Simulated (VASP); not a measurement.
# Na3ScTlP3 (Pm-3m) in VASP: a series of runs

The runs below take Na3ScTlP3 through single point, with PBE.

All numbers are computed with VASP 6.6.1; they aren't measurements. Logs are shortened: lines on timing, memory, paths and dates and some standing lists are left out, and cuts for length are marked.

## (1) The cell of the first run

The structure is cubic, space group Pm-3m (No. 221). The conventional cell has a = 5.656 Å, b = 5.656 Å, c = 5.656 Å, α = 90.00°, β = 90.00°, γ = 90.00°. Na (site symmetry 4/mmm) has 2 Tl at 2.83 Å and 4 P at 2.83 Å within 3.7 Å. Within 3.7 Å of Sc (site symmetry m-3m) lie 6 P at 2.83 Å. Within 3.7 Å of Tl (site symmetry m-3m) lie 6 Na at 2.83 Å. P (site symmetry 4/mmm) has 4 Na at 2.83 Å and 2 Sc at 2.83 Å within 3.7 Å.

The cell was generated, and may not be a known phase.

## (2) Single point, PBE

INCAR reads:

```
SYSTEM = Na3ScTlP3
PREC = Accurate
ENCUT = 500
EDIFF = 1E-6
ISMEAR = 0
SIGMA = 0.2
LREAL = .False.
LASPH = .True.
NELM = 120
ALGO = Normal
ISIF = 2
LWAVE = .False.
LCHARG = .False.
GGA = PE
NBANDS = 40
GGA_COMPAT = .False.
```

KPOINTS reads:

```
regular mesh
0
Gamma
  3 3 3
  0 0 0
```

POSCAR reads:

```
Na3ScTlP3
1.0
    5.6558533009      0.0000000000      0.0000000000
    0.0000000000      5.6558533009      0.0000000000
    0.0000000000      0.0000000000      5.6558533009
Na Sc Tl P
3 1 1 3
Direct
    0.5000000000      0.0000000000      0.0000000000
    0.0000000000      0.5000000000      0.0000000000
    0.0000000000      0.0000000000      0.5000000000
    0.5000000000      0.5000000000      0.5000000000
    0.0000000000      0.0000000000      0.0000000000
    0.0000000000      0.5000000000      0.5000000000
    0.5000000000      0.0000000000      0.5000000000
    0.5000000000      0.5000000000      0.0000000000
```

Potentials or basis: VASP PAW PBE potentials, release 64 (Na_pv, Sc_sv, Tl_d, P).

Run with:

```console
cat potpaw_PBE.64/Na_pv/POTCAR potpaw_PBE.64/Sc_sv/POTCAR potpaw_PBE.64/Tl_d/POTCAR potpaw_PBE.64/P/POTCAR > POTCAR
mpirun -np 1 vasp_std > vasp.out
```

OUTCAR:

```text
SYSTEM = Na3ScTlP3
   PREC = Accurate
   ENCUT = 500
   EDIFF = 1E-6
   ISMEAR = 0
   LREAL = .False.
   LASPH = .True.
   NELM = 120
   ISIF = 2
   GGA = PE

 ion  position               nearest neighbor table
   1  0.500  0.000  0.000-   5 2.83   7 2.83   8 2.83   7 2.83   8 2.83   5 2.83
   2  0.000  0.500  0.000-   5 2.83   6 2.83   8 2.83   6 2.83   5 2.83   8 2.83
   3  0.000  0.000  0.500-   5 2.83   6 2.83   7 2.83   5 2.83   6 2.83   7 2.83
   4  0.500  0.500  0.500-   6 2.83   7 2.83   8 2.83   8 2.83   7 2.83   6 2.83
   5  0.000  0.000  0.000-   1 2.83   2 2.83   3 2.83   3 2.83   2 2.83   1 2.83
   6  0.000  0.500  0.500-   2 2.83   3 2.83   4 2.83   2 2.83   3 2.83   4 2.83
   7  0.500  0.000  0.500-   1 2.83   3 2.83   4 2.83   1 2.83   4 2.83   3 2.83
   8  0.500  0.500  0.000-   1 2.83   2 2.83   4 2.83   4 2.83   1 2.83   2 2.83

  LATTYP: Found a simple cubic cell.
 ALAT       =     5.6558533009

  Lattice vectors:

 A1 = (   5.6558533009,   0.0000000000,   0.0000000000)
 A2 = (   0.0000000000,   5.6558533009,   0.0000000000)
 A3 = (   0.0000000000,   0.0000000000,   5.6558533009)

Analysis of symmetry for initial positions (statically):
=====================================================================
 Subroutine PRICEL returns:
 Original cell was already a primitive cell.

 Routine SETGRP: Setting up the symmetry group for a
 simple cubic supercell.

 Subroutine GETGRP returns: Found 48 space group operations
 (whereof 48 operations were pure point group operations)
 out of a pool of 48 trial point group operations.

The static configuration has the point symmetry O_h .

Analysis of symmetry for dynamics (positions and initial velocities):
=====================================================================
 Subroutine PRICEL returns:
 Original cell was already a primitive cell.

 Routine SETGRP: Setting up the symmetry group for a
 simple cubic supercell.

 Subroutine GETGRP returns: Found 48 space group operations
 (whereof 48 operations were pure point group operations)
 out of a pool of 48 trial point group operations.

The dynamic configuration has the point symmetry O_h .

 Subroutine INISYM returns: Found 48 space group operations
 (whereof 48 operations are pure point group operations),
 and found     1 'primitive' translations

----------------------------------------------------------------------------------------

                                     Primitive cell

  volume of cell :     180.9233

  direct lattice vectors                    reciprocal lattice vectors
     5.655853301  0.000000000  0.000000000     0.176807980  0.000000000  0.000000000
[... 87 lines left out ...]
   PSTRESS=    0.0 pullay stress
   NELECT =      60.0000    total number of electrons
   NUPDOWN=      -1.0000    fix difference up-down
   EMIN   =  10.00;   EMAX   =-10.00  energy-range for DOS
   EFERMI =   0.00;   METHOD = LEGACY
   ISMEAR =     0;   SIGMA  =   0.20  broadening in eV -4-tet -1-fermi 0-gaus
   EFERMI_NEDOS =   21; number of points for ismear=-14 and -15
   IALGO  =     38    algorithm
   IMIX   =      4    mixing-type and parameters
     AMIX     =   0.40;   BMIX     =  1.00
     AMIX_MAG =   1.60;   BMIX_MAG =  1.00
  volume/ion in A,a.u.               =      22.62       152.62
  Fermi-wavevector in a.u.,A,eV,Ry     =   1.133167  2.141374 17.470787  1.284067
  Thomas-Fermi vector in A             =   2.269869
   LORBIT       =      0    0 simple, 1 ext, 2 COOP (PROOUT), +10 PAW based schemes
   GGA     = PE    functional components
   LHFCALC =     F    Hartree Fock is set to
   AEXX    =    0.0000 exact exchange contribution
   IVDW    =     0    specifies the selected vdW correction
   LEPSILON=     F    determine dielectric tensor
   LRPA    =     F    only Hartree local field effects (RPA)
 non-spin polarized calculation
 Gauss-broadening in eV      SIGMA  =   0.20
  energy-cutoff  :      500.00
  volume of cell :      180.92
 maximum number of plane-waves:      4625
 NGX is ok and might be reduce to    42

 number of electron      59.9999936 magnetization

 Free energy of the ion-electron system (eV)
  ---------------------------------------------------
  ext. energy  EPLUGINS =         0.00000000
  ---------------------------------------------------
  free energy    TOTEN  =       -29.14864529 eV

  energy without entropy =      -28.95061754  energy(sigma->0) =      -29.04963141

 E-fermi :   3.4340     XC(G=0):  -9.1507

 val. band max:        3.3831246885   @ k =   0.3333   0.3333   0.3333
 cond. band min:       3.4452287011   @ k =   0.3333   0.3333   0.0000
 fundamental gap:      0.0621040126
 Fermi energy:         3.4339620041

 k-point     1 :       0.0000    0.0000    0.0000
  band No.  band energies     occupation
      1     -46.3230      2.00000
      2     -24.8997      2.00000
      3     -24.8997      2.00000
      4     -24.8997      2.00000
      5     -20.3023      2.00000
      6     -20.3023      2.00000
[... 161 lines left out ...]
     39       7.4845      0.00000
     40       8.7742      0.00000

------------------------ aborting loop because EDIFF is reached ----------------------------------------

  FORCE on cell =-STRESS in cart. coord.  units (eV):
  Direction    XX          YY          ZZ          XY          YZ          ZX
  --------------------------------------------------------------------------------------
  -------------------------------------------------------------------------------------
  Total        0.4474369      0.4474369      0.4474369      0.0000000     -0.0000000      0.0000000
  in kB        3.9623060      3.9623060      3.9623060      0.0000000     -0.0000000      0.0000000
  external PRESSURE =       3.9623060 kB  Pullay stress =       0.0000000 kB

 VOLUME and BASIS-vectors are now :
 -----------------------------------------------------------------------------
  energy-cutoff  :      500.00
  volume of cell :      180.92
      direct lattice vectors                 reciprocal lattice vectors
     5.655853301  0.000000000  0.000000000     0.176807980  0.000000000  0.000000000
     0.000000000  5.655853301  0.000000000     0.000000000  0.176807980  0.000000000
     0.000000000  0.000000000  5.655853301     0.000000000  0.000000000  0.176807980

 POSITION                                       TOTAL-FORCE (eV/Angst)
 -----------------------------------------------------------------------------------
      2.82793      0.00000      0.00000         0.000000      0.000000      0.000000
      0.00000      2.82793      0.00000         0.000000      0.000000      0.000000
      0.00000      0.00000      2.82793         0.000000      0.000000      0.000000
      2.82793      2.82793      2.82793         0.000000      0.000000      0.000000
      0.00000      0.00000      0.00000         0.000000      0.000000      0.000000
      0.00000      2.82793      2.82793         0.000000      0.000000      0.000000
      2.82793      0.00000      2.82793         0.000000      0.000000      0.000000
      2.82793      2.82793      0.00000         0.000000      0.000000      0.000000
 -----------------------------------------------------------------------------------
    total drift:                                0.000000      0.000000     -0.000000

  FREE ENERGIE OF THE ION-ELECTRON SYSTEM (eV)
  ---------------------------------------------------
  free  energy   TOTEN  =       -29.1486452852 eV

  energy  without entropy=      -28.9506175430  energy(sigma->0) =      -29.04963141
```

OSZICAR:

```text
N       E                     dE             d eps       ncg     rms          rms(c)
DAV:   1     0.648854417589E+03    0.64885E+03   -0.27767E+04   320   0.150E+03
DAV:   2     0.288039276727E+02   -0.62005E+03   -0.60461E+03   320   0.469E+02
DAV:   3    -0.299754802861E+02   -0.58779E+02   -0.56988E+02   440   0.146E+02
DAV:   4    -0.327500579685E+02   -0.27746E+01   -0.27314E+01   416   0.337E+01
DAV:   5    -0.328970448772E+02   -0.14699E+00   -0.14672E+00   464   0.803E+00    0.839E+00
DAV:   6    -0.292848384013E+02    0.36122E+01   -0.76433E+00   432   0.156E+01    0.325E+00
DAV:   7    -0.291838814494E+02    0.10096E+00   -0.86889E-01   376   0.353E+00    0.225E+00
DAV:   8    -0.291508971866E+02    0.32984E-01   -0.67629E-02   424   0.149E+00    0.537E-01
DAV:   9    -0.291486639990E+02    0.22332E-02   -0.95204E-03   432   0.693E-01    0.242E-01
DAV:  10    -0.291489668047E+02   -0.30281E-03   -0.25488E-03   472   0.433E-01    0.128E-01
DAV:  11    -0.291486635220E+02    0.30328E-03   -0.11146E-03   440   0.291E-01    0.268E-02
DAV:  12    -0.291486450017E+02    0.18520E-04   -0.98656E-05   408   0.712E-02    0.147E-02
DAV:  13    -0.291486457111E+02   -0.70939E-06   -0.11666E-05   472   0.213E-02    0.484E-03
DAV:  14    -0.291486452852E+02    0.42584E-06   -0.35424E-06   376   0.148E-02
   1 F= -.29148645E+02 E0= -.29049631E+02  d E =-.198028E+00
```

Run time: 38 s. Hardware: 1 thread of Intel Xeon 8481C, shared host; peak memory 0.27 GiB.

What came out:

| Item | Value |
| --- | --- |
| Free energy | -29.1486 eV |
| Pressure | 0.4 GPa |
| Band gap on the k mesh | zero (bands 30 and 31 overlap by 0.03 eV) |

Levels at points of the mesh, in eV from the Fermi level:
```
           k point  band 27  band 28  band 29  band 30  band 31  band 32
(0.00, 0.00, 0.00)    -0.47    -0.47     0.04     0.04     0.04     1.40
```

Caveat: the k points lie up to 0.37 Å⁻¹ apart; spin-orbit coupling is left out, which moves the levels of the heavy elements.

## (3) Single point, PBE

This run uses another cell than the first one, of 24.09 Å³/atom.

INCAR reads:

```
  ALGO = Normal
  EDIFF = 1E-6
  ENCUT = 500
  GGA = PE
  GGA_COMPAT = False
  ISIF = 2
  ISMEAR = 0
  LASPH = True
  LCHARG = False
  LREAL = False
  LWAVE = False
  NBANDS = 40
  NELM = 120
  PREC = Accurate
  SIGMA = 0.2
```

KPOINTS reads:

```
k-points
0
Gamma
  3 3 3
```

POSCAR reads:

```
Na3ScTlP3
1.0
    5.7765305800      0.0000000000      0.0000000000
    0.0000000000      5.7765305800      0.0000000000
    0.0000000000      0.0000000000      5.7765305800
Na Sc Tl P
3 1 1 3
Direct
    0.5000000000      0.0000000000      0.0000000000
    0.0000000000      0.5000000000      0.0000000000
    0.0000000000      0.0000000000      0.5000000000
    0.0000000000      0.0000000000      0.0000000000
    0.5000000000      0.5000000000      0.5000000000
    0.0000000000      0.5000000000      0.5000000000
    0.5000000000      0.0000000000      0.5000000000
    0.5000000000      0.5000000000      0.0000000000
```

Potentials or basis: VASP PAW PBE potentials, release 64 (Na_pv, Sc_sv, Tl_d, P).

Run with:

```console
cat potpaw_PBE.64/Na_pv/POTCAR potpaw_PBE.64/Sc_sv/POTCAR potpaw_PBE.64/Tl_d/POTCAR potpaw_PBE.64/P/POTCAR > POTCAR
mpirun -np 1 vasp_std > vasp.out
```

Wall time 90 s (1 thread of Intel Xeon 8481C, shared host); peak memory 0.26 GiB.

The run converged. Its results:

- Free energy: -23.6372 eV
- Pressure: -0.1 GPa
- Band gap on the k mesh: zero (bands 30 and 31 overlap by 0.41 eV)

Levels at points of the mesh, in eV from the Fermi level:
| k point | band 26 | band 27 | band 28 | band 29 | band 30 | band 31 | band 32 | band 33 | band 34 | band 35 |
| --- | --- | --- | --- | --- | --- | --- | --- | --- | --- | --- |
| (0.00, 0.00, 0.00) | -0.87 | -0.59 | -0.59 | -0.59 | -0.36 | -0.36 | -0.36 | 0.08 | 0.08 | 0.24 |

Caveat: the k points lie up to 0.36 Å⁻¹ apart; spin-orbit coupling is left out, which moves the levels of the heavy elements.

The gap in the log of VASP goes by the Fermi energy; the results here count the filled bands.